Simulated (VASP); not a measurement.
Wanted: the native input for a VASP 6.6.1 run.

```yaml
Task: single point
Functional: r2SCAN
Potentials_or_basis: VASP PAW PBE potentials, release 64 (In_d)
Cutoff: 520 eV
k_mesh: 9 × 9 × 5
Occupations: fermi-dirac, width 0.05 eV
Spin: no spin polarisation
Dipole_correction: no
Further_INCAR_settings: ALGO = Normal; EDIFF = 1e-07; NBANDS = 20
```

The system is In.

```xyz
2
Lattice="3.3355 0.0000 0.0000 -1.6677 2.8886 0.0000 0.0000 0.0000 5.5091" Properties=species:S:1:pos:R:3 pbc="T T T"
In    1.6677    0.9629    4.1319
In    0.0000    1.9257    1.3773
```

This isn't the form of In at room conditions, which is tetragonal.

These files were run (other wordings do the same):

POSCAR

```
In
1.0
    3.3354847820      0.0000000000      0.0000000000
   -1.6677423910      2.8886145552      0.0000000000
    0.0000000000      0.0000000000      5.5091429200
In
2
Direct
    0.6666666667      0.3333333333      0.7500000000
    0.3333333333      0.6666666667      0.2500000000
```

INCAR.step1

```
ALGO = Normal
EDIFF = 1E-4
ENCUT = 520
GGA = PE
ISMEAR = -1
LASPH = T
LCHARG = F
LREAL = F
LWAVE = T
NBANDS = 20
NELM = 60
PREC = Accurate
SIGMA = 0.05
```

INCAR.step2

```
ALGO = Normal
EDIFF = 1E-7
ENCUT = 520
ISIF = 2
ISMEAR = -1
ISTART = 1
LASPH = T
LCHARG = T
LELF = T
LMIXTAU = T
LREAL = F
LVHAR = T
LWAVE = F
METAGGA = R2SCAN
NBANDS = 20
NELM = 60
PREC = Accurate
SIGMA = 0.05
```

KPOINTS

```
k-points
0
Gamma
  9 9 5
```

Potentials or basis: VASP PAW PBE potentials, release 64 (In_d).

Launch:

```console
$ cat potpaw_PBE.64/In_d/POTCAR > POTCAR
$ cp INCAR.step1 INCAR
$ mpirun -np 1 vasp_std > vasp.out
$ cp INCAR.step2 INCAR
$ mpirun -np 1 vasp_std > vasp.out
```

It gave:

The pressure is -0.2 GPa and the band gap on the k mesh is zero (bands 13 and 14 overlap by 4.26 eV).

Caveat: the PAW data sets were made with another functional, which shifts forces and pressure a little; spin-orbit coupling is left out, which moves the levels of the heavy elements.

Wall time 3.1 min on 1 thread of AMD EPYC 7R13 Processor (Zen 3), on a shared host, peak memory 0.17 GiB.
